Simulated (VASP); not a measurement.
A run of VASP 6.6.1 is set up as follows.

File INCAR:

```
SYSTEM = TiAl30
PREC = Accurate
ENCUT = 520
EDIFF = 1E-7
ISMEAR = 0
SIGMA = 0.15
LREAL = Auto
LASPH = .TRUE.
NELM = 60
ALGO = Normal
ISIF = 2
LWAVE = .FALSE.
LCHARG = .FALSE.
GGA = PE
NBANDS = 72
```

KPOINTS

```
regular mesh
0
G
  3 3 3
  0 0 0
```

POSCAR

```
TiAl30
1.0
    8.1000000000      0.0000000000      0.0000000000
    0.0000000000      8.1000000000      0.0000000000
    0.0000000000      0.0000000000      8.1000000000
Ti Al
1 30
Direct
    0.4946943469      0.0050412120      0.0000183960
    0.7462767302      0.2492853805     -0.0001987988
    0.7469738102     -0.0040544525      0.2461511143
   -0.0084414382     -0.0051521468     -0.0001757896
    0.2472312872      0.2526283022      0.0000437307
    0.5052259442      0.5080267834     -0.0000432087
    0.2498925288      0.0009286627      0.2508228264
    0.4990169831      0.2498539703      0.2508471879
    0.7523874442      0.5013939388      0.2497048426
    0.5002521365     -0.0004872977      0.4999870215
    0.7485682707      0.2485007907      0.4998512829
    0.7467829551     -0.0042245829      0.7535494881
   -0.0032280128      0.5028376619      0.0000832148
    0.2505990423      0.7533810033     -0.0002849848
   -0.0011852820      0.2487261992      0.2498274295
    0.2511338860      0.5009996946      0.2496691890
    0.5040902396      0.7528943991      0.2460243993
   -0.0027276800      0.0002681814      0.5001296266
    0.2498562115      0.2501263997      0.4999105159
    0.4996177354      0.5026732203      0.4999835655
    0.7501124472      0.7497430804      0.4998702963
    0.2500294633      0.0008101277      0.7490192768
    0.4988239616      0.2499397239      0.7490342060
    0.7526009216      0.5011469579      0.7500043363
   -0.0017202815      0.7474529198      0.2495132493
    0.0023004520      0.4975335263      0.4997572056
    0.2513213051      0.7510534667      0.4999718410
   -0.0011493771      0.2488162962      0.7499658206
    0.2510189801      0.5009880285      0.7500238382
    0.5044743391      0.7527506486      0.7539074515
   -0.0018643501      0.7471225038      0.7502528294
```

Potentials or basis: VASP PAW PBE potentials, release 64 (Ti_sv, Al).

Launch:

```console
$ cat potpaw_PBE.64/Ti_sv/POTCAR potpaw_PBE.64/Al/POTCAR > POTCAR
$ mpirun -np 1 vasp_std > vasp.out
```

Task: Predict the band gap on the k mesh.

Result: Zero (bands 51 and 52 overlap by 0.08 eV).

Task: What does it give for the largest force?

Result: 0.012 eV/Å.

Task: What does it give for the pressure?

Result: -1.3 GPa.

Stress tensor (GPa, compression positive):
```
-1.39 -0.11  0.00
-0.11 -1.38  0.00
 0.00  0.00 -1.27
```

Time and hardware: the PBE single point behind this (31 atoms in its input) took 12 min (wall time) on one MPI rank of Intel Xeon (Emerald Rapids). The host was shared, so the time is rough.
